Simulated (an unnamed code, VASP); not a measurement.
**One calculation of WSe2, two programs**

File INCAR:

```
SYSTEM = WSe2
  PREC = Accurate
  ENCUT = 520
  EDIFF = 1E-6
  ISMEAR = 0
  SIGMA = 0.05
  LREAL = .False.
  LASPH = .True.
  NELM = 100
  ALGO = Normal
  ISIF = 2
  LWAVE = .False.
  LCHARG = .False.
  GGA = PS
  NBANDS = 35
```

KPOINTS

```
Automatic mesh
0
Gamma
  9 9 2
  0 0 0
```

File POSCAR:

```
WSe2
1.0
   -3.2711504052      0.0000000000      0.0000000000
   -1.6355752026     -2.8328993505      0.0000000000
   -0.6542300810      0.0000000000     13.2206689562
W Se
2 4
Direct
    0.1833333333      0.3333333333      0.7500000000
    0.6166666667      0.6666666667      0.2500000000
    0.3086560971      0.3333333333      0.1233861811
    0.5419894304      0.6666666667      0.6233861811
    0.2580105696      0.3333333333      0.3766138189
    0.4913439029      0.6666666667      0.8766138189
```

Input for the unnamed code:

```yaml
crystal:
  lattice:
    - [-3.2711504052, 0.0, 0.0]
    - [-1.6355752026, -2.8328993505, 0.0]
    - [-0.654230081, 0.0, 13.2206689562]
  atoms:
    - { symbol: W, position: [0.1833333333, 0.3333333333, 0.75] }
    - { symbol: W, position: [0.6166666667, 0.6666666667, 0.25] }
    - { symbol: Se, position: [0.3086560971, 0.3333333333, 0.1233861811] }
    - { symbol: Se, position: [0.5419894304, 0.6666666667, 0.6233861811] }
    - { symbol: Se, position: [0.2580105696, 0.3333333333, 0.3766138189] }
    - { symbol: Se, position: [0.4913439029, 0.6666666667, 0.8766138189] }
basis:
  ecutwfc: 420
kpoints:
  mp_grid: { grid: [9, 9, 2] }
hamiltonian:
  xc: pbesol
scf:
  occupations: { method: gaussian, width: 0.05 }
output:
  forces: true
  stress: true
  eigenvalues: true
```

Alike in both runs: task single point; functional PBEsol; k mesh 9 × 9 × 2; occupations gaussian, width 0.05 eV; no spin polarisation.

|  | VASP | unnamed code |
| --- | --- | --- |
| version | VASP 6.6.1 | unnamed code |
| potentials or method | VASP PAW PBE potentials, release 64 (W_sv, Se) | scalar-relativistic, plane waves, PAW |
| plane-wave cutoff (eV) | 520 | 420 |
| valence electrons in the cell | 52 | 92 |

|  | VASP | unnamed code | unnamed code less VASP |
| --- | --- | --- | --- |
| gap on the k mesh at the Fermi level (eV) | 1.12 | 1.12 | +0.005 |
| least direct gap on the mesh (eV) | 1.60 | 1.60 | +0.004 |
| pressure (GPa) | 0.6 | 0.2 | -0.42 |
| traceless stress, the component that is largest in VASP (GPa) | 0.34 | 0.34 | -0.002 |
| rms of the force components (eV/Å) | 0.029 | 0.024 | -0.0045 |

VASP's potentials were made for PBE, not for PBEsol. Atom by atom the forces differ by 0.029 eV/Å (rms over components). The functional is the same, so the differences come from potentials, cutoffs and numerics. VASP's potentials hold 52 valence electrons a cell and the unnamed code's 92, so a difference there can come from the potentials and not from the codes.

Spin-orbit coupling is off throughout.

Cost of the runs:

|  | unnamed code | VASP |
| --- | --- | --- |
| wall time | 18 s | not given |
| run on | 2 threads | 1 core |
| processor | AMD EPYC 7R43 (Zen 3) | Intel Xeon Platinum 8488C (Sapphire Rapids) |
| launch command | `dft run input.yaml --threads 2 --pin off --max-ram 5120MiB --backend cpu --events-out ev --progress --plain --runs-dir out` | `mpirun -np 1 vasp_std > vasp.out` |

Each run was timed once on a host shared with other jobs, which can slow it. A run may also have computed things that aren't shown. The unnamed code was a development build. These times show the scale of the cost.
